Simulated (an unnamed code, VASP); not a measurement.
**PC: VASP beside the unnamed code**

```
P C
1.0
     2.67725    0.00000    0.00000
     0.00000    2.67725    0.00000
     0.00000    0.00000    2.67068
P C
1 1
Direct
  0.00000 0.00000 0.00000
  0.50000 0.50000 0.50000
```

Change from the starting cell: species swapped into the MgIn type (P4/mmm, No. 123).

Alike in both runs: functional PBE; k mesh 7 × 7 × 5; occupations gaussian, width 0.2 eV; no spin polarisation.

The unnamed code relaxed the structure, and its values are those at the end. VASP's run is a single point on that final structure, the one shown.

```csv
,VASP,unnamed code
version,VASP 6.6.1,unnamed code
potentials or method,"VASP PAW PBE potentials, release 64 (P, C), cutoff 600 eV","scalar-relativistic, plane waves, PAW"
valence electrons in the cell,9,9
```

VASP gave:

| Quantity | Value |
| --- | --- |
| gap on the k mesh at the Fermi level (eV) | none |
| pressure (GPa) | -0.6 |

Problem. What did the unnamed code give for the same quantities?

Solution. gap on the k mesh at the Fermi level (eV): none; pressure (GPa): -0.4.

A gap of «none» marks a metal or a gap that the smearing closes. With one functional, cell and mesh, what is left measures potentials, basis and numerics.

The k mesh is coarse, so the values compare programs but aren't converged.

Cost of the runs:

- unnamed code: 7.7 s of wall time on 1 thread of an Intel Xeon Platinum 8488C (Sapphire Rapids), started by `dft run input.yaml --threads 1 --pin off --max-ram 2560MiB --backend cpu --events-out ev --progress --plain --runs-dir out`.

Each run was timed once on a host shared with other jobs, which can slow it. The unnamed code's time covers its whole relaxation, of 14 steps. The unnamed code was a development build. These times show the scale of the cost.
